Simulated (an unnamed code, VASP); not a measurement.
# One calculation of CsCl, two programs

```
Cs Cl
1.0
     4.20000    0.00000    0.00000
     0.00000    4.20000    0.00000
     0.00000    0.00000    4.20000
Cs Cl
1 1
Direct
  0.00825 0.00825 0.00825
  0.50000 0.50000 0.50000
```

Alike in both runs: task single point; functional PBE0; k mesh 4 × 4 × 4; occupations fermi-dirac, width 0.05 eV; no spin polarisation.

```csv
,VASP,unnamed code
version,VASP 6.6.1,unnamed-code development build
potentials or method,"VASP PAW PBE potentials, release 64 (Cs_sv, Cl), cutoff 520 eV","plane waves, all-electron PAW datasets generated for the crystal"
```

```tsv
	VASP	unnamed code	unnamed code less VASP
gap on the k mesh at the Fermi level (eV)	7.05	7.05	-0.005
rms of the force components (eV/Å)	0.020	0.020	-0.0003
```

Atom by atom the forces differ by 0.000 eV/Å (rms over components). The unnamed code ran all-electron here, and VASP with PAW potentials.

Spin-orbit coupling is off throughout.

Command: `mpirun -np 1 vasp_std > vasp.out`.
